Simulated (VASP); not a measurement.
# BeTe (F-43m) in VASP: a series of runs

Runs on BeTe. Level: PBE. Tasks: single point, relaxation of cell and atoms.

Program: VASP 6.6.1. These are calculated values, not measurements. Logs are shortened: lines on timing, memory, paths and dates and some standing lists are left out, and cuts for length are marked.

**1. The cell of the first run**

The structure is cubic, space group F-43m (No. 216). Conventional cell: a = 5.664 Å, b = 5.664 Å, c = 5.664 Å, α = 90.00°, β = 90.00°, γ = 90.00°. Within 3.2 Å of Be (site symmetry -43m) lie 4 Te at 2.45 Å. Within 3.2 Å of Te (site symmetry -43m) lie 4 Be at 2.45 Å.

**2. Single point, PBE**

Contents of INCAR:

```
SYSTEM = BeTe
ALGO     = Normal         ! electronic algorithm
EDIFF    = 1E-6           ! SCF threshold, eV
ENCUT    = 600            ! plane-wave cutoff, eV
GGA      = PE             ! functional
GGA_COMPAT= .False.      
ISIF     = 2              ! what is computed and relaxed
ISMEAR   = 1              ! smearing method
LASPH    = .True.         ! aspherical terms in the spheres
LCHARG   = .False.        ! write CHGCAR
LREAL    = .False.        ! projectors in reciprocal space
LWAVE    = .False.        ! write WAVECAR
NBANDS   = 26             ! bands
NELM     = 120            ! most SCF steps
PREC     = Accurate       ! precision mode
SIGMA    = 0.02           ! smearing width, eV
```

Contents of KPOINTS:

```
k-points
0
Gamma
  4 4 4
  0 0 0
```

Contents of POSCAR:

```
BeTe
1.0
    5.6637024145      0.0000000000      0.0000000000
    0.0000000000      5.6637024145      0.0000000000
    0.0000000000      0.0000000000      5.6637024145
Be Te
4 4
Direct
    0.0000000000      0.0000000000      0.0000000000
    0.0000000000      0.5000000000      0.5000000000
    0.5000000000      0.0000000000      0.5000000000
    0.5000000000      0.5000000000      0.0000000000
    0.2500000000      0.2500000000      0.2500000000
    0.2500000000      0.7500000000      0.7500000000
    0.7500000000      0.2500000000      0.7500000000
    0.7500000000      0.7500000000      0.2500000000
```

Potentials or basis: VASP PAW PBE potentials, release 64 (Be, Te).

On the command line:

```
$ cat potpaw_PBE.64/Be/POTCAR potpaw_PBE.64/Te/POTCAR > POTCAR
$ mpirun -np 1 vasp_std > vasp.out
```

OUTCAR:

```text
SYSTEM = BeTe
   EDIFF = 1E-6
   ENCUT = 600
   GGA = PE
   ISIF = 2
   ISMEAR = 1
   LASPH = .True.
   LREAL = .False.
   NELM = 120
   PREC = Accurate

 ion  position               nearest neighbor table
   1  0.000  0.000  0.000-   5 2.45   6 2.45   7 2.45   8 2.45
   2  0.000  0.500  0.500-   5 2.45   6 2.45   7 2.45   8 2.45
   3  0.500  0.000  0.500-   5 2.45   6 2.45   7 2.45   8 2.45
   4  0.500  0.500  0.000-   5 2.45   6 2.45   7 2.45   8 2.45
   5  0.250  0.250  0.250-   1 2.45   2 2.45   3 2.45   4 2.45
   6  0.250  0.750  0.750-   1 2.45   2 2.45   3 2.45   4 2.45
   7  0.750  0.250  0.750-   1 2.45   2 2.45   3 2.45   4 2.45
   8  0.750  0.750  0.250-   1 2.45   2 2.45   3 2.45   4 2.45

  LATTYP: Found a simple cubic cell.
 ALAT       =     5.6637024145

  Lattice vectors:

 A1 = (   5.6637024145,   0.0000000000,   0.0000000000)
 A2 = (   0.0000000000,   5.6637024145,   0.0000000000)
 A3 = (   0.0000000000,   0.0000000000,   5.6637024145)

Analysis of symmetry for initial positions (statically):
=====================================================================
 Subroutine PRICEL returns following result:

  LATTYP: Found a face centered cubic cell.
 ALAT       =     5.6637024145

  Lattice vectors:

 A1 = (   2.8318512073,  -2.8318512073,   0.0000000000)
 A2 = (   2.8318512073,   0.0000000000,   2.8318512072)
 A3 = (   0.0000000000,  -2.8318512073,   2.8318512073)

   4 primitive cells build up your supercell.

 Routine SETGRP: Setting up the symmetry group for a
 simple cubic supercell.

 Subroutine GETGRP returns: Found 24 space group operations
 (whereof 24 operations were pure point group operations)
 out of a pool of 48 trial point group operations.

The static configuration has the point symmetry T_d .

Analysis of symmetry for dynamics (positions and initial velocities):
=====================================================================
 Subroutine PRICEL returns following result:

  LATTYP: Found a face centered cubic cell.
 ALAT       =     5.6637024145

  Lattice vectors:

 A1 = (   2.8318512073,  -2.8318512073,   0.0000000000)
 A2 = (   2.8318512073,   0.0000000000,   2.8318512072)
 A3 = (   0.0000000000,  -2.8318512073,   2.8318512073)

   4 primitive cells build up your supercell.

 Routine SETGRP: Setting up the symmetry group for a
 simple cubic supercell.

 Subroutine GETGRP returns: Found 24 space group operations
 (whereof 24 operations were pure point group operations)
 out of a pool of 48 trial point group operations.

The dynamic configuration has the point symmetry T_d .

 Subroutine INISYM returns: Found 24 space group operations
 (whereof 24 operations are pure point group operations),
 and found     4 'primitive' translations

----------------------------------------------------------------------------------------

                                     Primitive cell

  volume of cell :      45.4194

  direct lattice vectors                    reciprocal lattice vectors
     2.831851207 -2.831851207  0.000000000     0.176562949 -0.176562949 -0.176562949
     2.831851207  0.000000000  2.831851207     0.176562949  0.176562949  0.176562949
     0.000000000 -2.831851207  2.831851207    -0.176562949 -0.176562949  0.176562949

  length of vectors
     4.004842384  4.004842384  4.004842384     0.305815998  0.305815998  0.305815998

  position of ions in fractional coordinates (direct lattice)
     0.000000000  0.000000000  0.000000000
     0.750000000  0.750000000  0.750000000

  ion indices of the primitive-cell ions
   primitive index   ion index
                 1           1
                 2           5

----------------------------------------------------------------------------------------

 KPOINTS: k-points

Automatic generation of k-mesh.
 Grid dimensions read from file:
 generate k-points for:    4    4    4

 Generating k-lattice:

  Cartesian coordinates                     Fractional coordinates (reciprocal lattice)
     0.044140737  0.000000000  0.000000000     0.250000000  0.000000000  0.000000000
     0.000000000  0.044140737  0.000000000     0.000000000  0.250000000  0.000000000
     0.000000000  0.000000000  0.044140737     0.000000000  0.000000000  0.250000000

  Length of vectors
     0.044140737  0.044140737  0.044140737

  Shift w.r.t. Gamma in fractional coordinates (k-lattice)
     0.000000000  0.000000000  0.000000000

 Subroutine IBZKPT returns following result:
 ===========================================

 Found     10 irreducible k-points:

 Following reciprocal coordinates:
            Coordinates               Weight
  0.000000  0.000000  0.000000      1.000000
  0.250000  0.000000  0.000000      6.000000
  0.500000  0.000000  0.000000      3.000000
  0.250000  0.250000  0.000000     12.000000
  0.500000  0.250000  0.000000     12.000000
  0.500000  0.500000  0.000000      3.000000
  0.250000  0.250000  0.250000      8.000000
  0.500000  0.250000  0.250000     12.000000
  0.500000  0.500000  0.250000      6.000000
  0.500000  0.500000  0.500000      1.000000
   k-points           NKPTS =     10   k-points in BZ     NKDIM =     10   number of bands    NBANDS=     26
   number of dos      NEDOS =    301   number of ions     NIONS =      8
   total plane-waves  NPLWV = 110592
   dimension x,y,z NGX =    48 NGY =   48 NGZ =   48
   dimension x,y,z NGXF=    96 NGYF=   96 NGZF=   96
   ions per type =               4   4
   NGX,Y,Z   is equivalent  to a cutoff of  14.09, 14.09, 14.09 a.u.
   NGXF,Y,Z  is equivalent  to a cutoff of  28.18, 28.18, 28.18 a.u.
 SYSTEM =  BeTe
   PREC   = accura    normal or accurate (medium, high low for compatibility)
   ISTART =      0    job   : 0-new  1-cont  2-samecut
   ICHARG =      2    charge: 1-file 2-atom 10-const
   ISPIN  =      1    spin polarized calculation?
   LNONCOLLINEAR =      F non collinear calculations
   LSORBIT =      F    spin-orbit coupling
   LASPH  =      T    aspherical Exc in radial PAW
   ENCUT  =  600.0 eV  44.10 Ry    6.64 a.u.  11.31 11.31 11.31*2*pi/ulx,y,z
   NELM   =    120;   NELMIN=  2; NELMDL= -5     # of ELM steps
   EDIFF  = 0.1E-05   stopping-criterion for ELM
   LREAL  =      F    real-space projection
   EDIFFG = 0.1E-04   stopping-criterion for IOM
   NSW    =      0    number of steps for IOM
   IBRION =     -1    ionic relax: 0-MD 1-quasi-New 2-CG
   NFREE  =      0    steps in history (QN), initial steepest desc. (CG)
   ISIF   =      2    stress and relaxation
   ISYM   =      2    0-nonsym 1-usesym 2-fastsym
   POTIM  = 0.5000    time-step for ionic-motion
   TEBEG  =    0.0;   TEEND  =   0.0 temperature during run
   PSTRESS=    0.0 pullay stress
   NELECT =      32.0000    total number of electrons
   NUPDOWN=      -1.0000    fix difference up-down
   EMIN   =  10.00;   EMAX   =-10.00  energy-range for DOS
   EFERMI =   0.00;   METHOD = LEGACY
   ISMEAR =     1;   SIGMA  =   0.02  broadening in eV -4-tet -1-fermi 0-gaus
   EFERMI_NEDOS =   21; number of points for ismear=-14 and -15
   IALGO  =     38    algorithm
   IMIX   =      4    mixing-type and parameters
     AMIX     =   0.40;   BMIX     =  1.00
     AMIX_MAG =   1.60;   BMIX_MAG =  1.00
  volume/ion in A,a.u.               =      22.71       153.25
  Fermi-wavevector in a.u.,A,eV,Ry     =   0.917680  1.734163 11.457953  0.842136
  Thomas-Fermi vector in A             =   2.042676
   LORBIT       =      0    0 simple, 1 ext, 2 COOP (PROOUT), +10 PAW based schemes
   GGA     = PE    functional components
   LHFCALC =     F    Hartree Fock is set to
   AEXX    =    0.0000 exact exchange contribution
   IVDW    =     0    specifies the selected vdW correction
   LEPSILON=     F    determine dielectric tensor
   LRPA    =     F    only Hartree local field effects (RPA)
 non-spin polarized calculation
 Methfessel and Paxton  Order N= 1 SIGMA  =   0.02
  energy-cutoff  :      600.00
  volume of cell :      181.68
 maximum number of plane-waves:      6090
 NGX is ok and might be reduce to    48

 number of electron      31.9999997 magnetization

 Free energy of the ion-electron system (eV)
  ---------------------------------------------------
  ext. energy  EPLUGINS =         0.00000000
  ---------------------------------------------------
  free energy    TOTEN  =       -30.49721818 eV

  energy without entropy =      -30.49727254  energy(sigma->0) =      -30.49723630

 E-fermi :   4.9262     XC(G=0):  -8.9892

 val. band max:        4.9093276217   @ k =   0.0000   0.0000   0.0000
 cond. band min:       6.9237088910   @ k =   0.0000   0.0000   0.0000
 fundamental gap:      2.0143812693
 Fermi energy:         4.9261652657

 k-point     1 :       0.0000    0.0000    0.0000
  band No.  band energies     occupation
      1      -7.2778      2.00000
      2      -5.4995      2.00000
      3      -5.4995      2.00000
      4      -5.4995      2.00000
      5      -0.1165      2.00000
      6      -0.1165      2.00000
[... 18 lines left out ...]
     25       8.5327      0.00000
     26       8.6083      0.00000

 k-point     2 :       0.2500    0.0000    0.0000
  band No.  band energies     occupation
      1      -7.0855      2.00000
      2      -5.8663      2.00000
      3      -5.4838      2.00000
      4      -5.4838      2.00000
      5       0.0772      2.00000
      6       0.0772      2.00000
[... 18 lines left out ...]
     25       9.4652      0.00000
     26       9.6143      0.00000

 k-point     3 :       0.5000    0.0000    0.0000
  band No.  band energies     occupation
      1      -6.5531      2.00000
      2      -6.5531      2.00000
      3      -5.4679      2.00000
      4      -5.4679      2.00000
      5       0.3970      2.00000
      6       0.3970      2.00000
[... 166 lines left out ...]
 k-point     9 :       0.5000    0.5000    0.2500
  band No.  band energies     occupation
      1      -6.0095      2.00000
      2      -6.0095      2.00000
      3      -6.0095      2.00000
      4      -6.0095      2.00000
      5      -0.1087      2.00000
      6      -0.1087      2.00000
[... 18 lines left out ...]
     25       9.8849      0.00000
     26       9.8849      0.00000

 k-point    10 :       0.5000    0.5000    0.5000
  band No.  band energies     occupation
      1      -5.9751      2.00000
      2      -5.9751      2.00000
      3      -5.9751      2.00000
      4      -5.9751      2.00000
      5      -0.5242      2.00000
      6      -0.5242      2.00000
[... 18 lines left out ...]
     25       9.5059      0.00000
     26       9.5059      0.00000

------------------------ aborting loop because EDIFF is reached ----------------------------------------

  FORCE on cell =-STRESS in cart. coord.  units (eV):
  Direction    XX          YY          ZZ          XY          YZ          ZX
  --------------------------------------------------------------------------------------
  -------------------------------------------------------------------------------------
  Total        0.1627361      0.1627361      0.1627361      0.0000000      0.0000000     -0.0000000
  in kB        1.4351367      1.4351367      1.4351367      0.0000000      0.0000000     -0.0000000
  external PRESSURE =       1.4351367 kB  Pullay stress =       0.0000000 kB

 VOLUME and BASIS-vectors are now :
 -----------------------------------------------------------------------------
  energy-cutoff  :      600.00
  volume of cell :      181.68
      direct lattice vectors                 reciprocal lattice vectors
     5.663702415  0.000000000  0.000000000     0.176562949  0.000000000  0.000000000
     0.000000000  5.663702415  0.000000000     0.000000000  0.176562949  0.000000000
     0.000000000  0.000000000  5.663702415     0.000000000  0.000000000  0.176562949

 POSITION                                       TOTAL-FORCE (eV/Angst)
 -----------------------------------------------------------------------------------
      0.00000      0.00000      0.00000        -0.000000     -0.000000      0.000000
      0.00000      2.83185      2.83185        -0.000000     -0.000000     -0.000000
      2.83185      0.00000      2.83185        -0.000000     -0.000000      0.000000
      2.83185      2.83185      0.00000        -0.000000     -0.000000     -0.000000
      1.41593      1.41593      1.41593         0.000000      0.000000     -0.000000
      1.41593      4.24778      4.24778         0.000000     -0.000000      0.000000
      4.24778      1.41593      4.24778        -0.000000      0.000000     -0.000000
      4.24778      4.24778      1.41593         0.000000      0.000000     -0.000000
 -----------------------------------------------------------------------------------
    total drift:                               -0.000000     -0.000000      0.000000

  FREE ENERGIE OF THE ION-ELECTRON SYSTEM (eV)
  ---------------------------------------------------
  free  energy   TOTEN  =       -30.4972181830 eV

  energy  without entropy=      -30.4972725383  energy(sigma->0) =      -30.49723630
```

Wall time 47 s (1 thread of Intel Xeon Platinum 8488C (Sapphire Rapids), shared host); peak memory 0.33 GiB.

Results:

- Free energy: -30.4972 eV
- Pressure: 0.1 GPa
- Band gap on the k mesh: 2.01 eV

Levels at points of the mesh, in eV from the valence-band top:
```csv
k point,band 12,band 13,band 14,band 15,band 16,band 17,band 18,band 19,band 20,band 21
"(0.00, 0.00, 0.00)",-2.58,-2.58,0.00,0.00,0.00,2.01,2.01,2.01,2.69,2.69
"(0.50, 0.00, 0.00)",-2.86,-1.64,-1.64,-1.64,-1.64,2.63,2.63,4.39,4.39,5.28
"(0.50, 0.50, 0.00)",-3.10,-1.18,-1.18,-1.18,-1.18,3.75,3.75,3.75,3.75,5.50
"(0.50, 0.50, 0.50)",-1.10,-1.10,-1.10,-1.10,-1.10,3.03,3.03,3.03,3.03,4.60
```

Caveat: spin-orbit coupling is left out, which moves the levels of the heavy elements. A k mesh can miss the band edges.

**3. Relaxation of cell and atoms, PBE**

This run uses another cell than the first one, of 21.25 Å³/atom.

Contents of INCAR:

```
SYSTEM = BeTe
ALGO = Normal
EDIFF = 1E-7
EDIFFG = -0.01
ENCUT = 600
GGA = PE
GGA_COMPAT = .FALSE.
IBRION = 2
ISIF = 3
ISMEAR = 1
LASPH = .TRUE.
LCHARG = .FALSE.
LREAL = .FALSE.
LWAVE = .FALSE.
NELM = 120
NELMIN = 4
NSW = 80
PREC = Accurate
SIGMA = 0.02
```

Contents of KPOINTS:

```
k-points
0
G
  4 4 4
  0 0 0
```

POSCAR: that of step 2 with these lines changed.

```diff
@@ -2,5 +2,5 @@
 1.0
-    5.6637024145      0.0000000000      0.0000000000
-    0.0000000000      5.6637024145      0.0000000000
-    0.0000000000      0.0000000000      5.6637024145
+    5.5400000000      0.0000000000      0.0000000000
+    0.0000000000      5.5400000000      0.0000000000
+    0.0000000000      0.0000000000      5.5400000000
 Be Te
```

Potentials or basis: VASP PAW PBE potentials, release 64 (Be, Te).

On the command line:

```
$ cat potpaw_PBE.64/Be/POTCAR potpaw_PBE.64/Te/POTCAR > POTCAR
$ mpirun -np 1 vasp_std > vasp.out
```

Wall time 97 s (1 thread of Intel Xeon Platinum 8488C (Sapphire Rapids), shared host); peak memory 0.35 GiB.

Results (log left out):

| Property | Result |
| --- | --- |
| Free energy | -30.4971 eV |
| Relaxed volume | 22.76 Å³/atom |
| Relaxed cell | a = 5.668 Å, b = 5.668 Å, c = 5.668 Å, α = 90.00°, β = 90.00°, γ = 90.00° |
| Space group after relaxing (to 0.1 Å) | F-43m (No. 216) |
| Energy gained by relaxing | 19.8 meV/atom |
| Ionic steps | 3 |
| Pressure after relaxing | 0.0 GPa |
| Band gap on the k mesh | 2.02 eV |

The path:
```tsv
step	energy change (eV)	largest force (eV/Å)	pressure (GPa)	volume (Å³)
1	0.0000	0.0000	4.46	170.03
2	-0.1509	0.0000	-0.86	185.00
3	-0.1588	0.0000	0.02	182.09
```

Final structure:
```cif
data_structure
_symmetry_space_group_name_H-M 'P 1'
_symmetry_Int_Tables_number 1
_cell_length_a 5.6680
_cell_length_b 5.6680
_cell_length_c 5.6680
_cell_angle_alpha 90.000
_cell_angle_beta 90.000
_cell_angle_gamma 90.000
_cell_volume 182.09
loop_
_atom_site_label
_atom_site_type_symbol
_atom_site_fract_x
_atom_site_fract_y
_atom_site_fract_z
_atom_site_occupancy
Be1 Be 0.00000 0.00000 0.00000 1
Be2 Be 0.00000 0.50000 0.50000 1
Be3 Be 0.50000 0.00000 0.50000 1
Be4 Be 0.50000 0.50000 0.00000 1
Te1 Te 0.25000 0.25000 0.25000 1
Te2 Te 0.25000 0.75000 0.75000 1
Te3 Te 0.75000 0.25000 0.75000 1
Te4 Te 0.75000 0.75000 0.25000 1
```

Levels at points of the mesh, in eV from the valence-band top:
| k point | band 12 | band 13 | band 14 | band 15 | band 16 | band 17 | band 18 | band 19 | band 20 | band 21 |
| --- | --- | --- | --- | --- | --- | --- | --- | --- | --- | --- |
| (0.00, 0.00, 0.00) | -2.57 | -2.57 | 0.00 | 0.00 | 0.00 | 2.02 | 2.02 | 2.02 | 2.69 | 2.69 |
| (0.50, 0.00, 0.00) | -2.86 | -1.63 | -1.63 | -1.63 | -1.63 | 2.63 | 2.63 | 4.38 | 4.38 | 5.28 |
| (0.50, 0.50, 0.00) | -3.09 | -1.17 | -1.17 | -1.17 | -1.17 | 3.75 | 3.75 | 3.75 | 3.75 | 5.50 |
| (0.50, 0.50, 0.50) | -1.10 | -1.10 | -1.10 | -1.10 | -1.10 | 3.03 | 3.03 | 3.03 | 3.03 | 4.60 |

Caveat: spin-orbit coupling is left out, which moves the levels of the heavy elements.
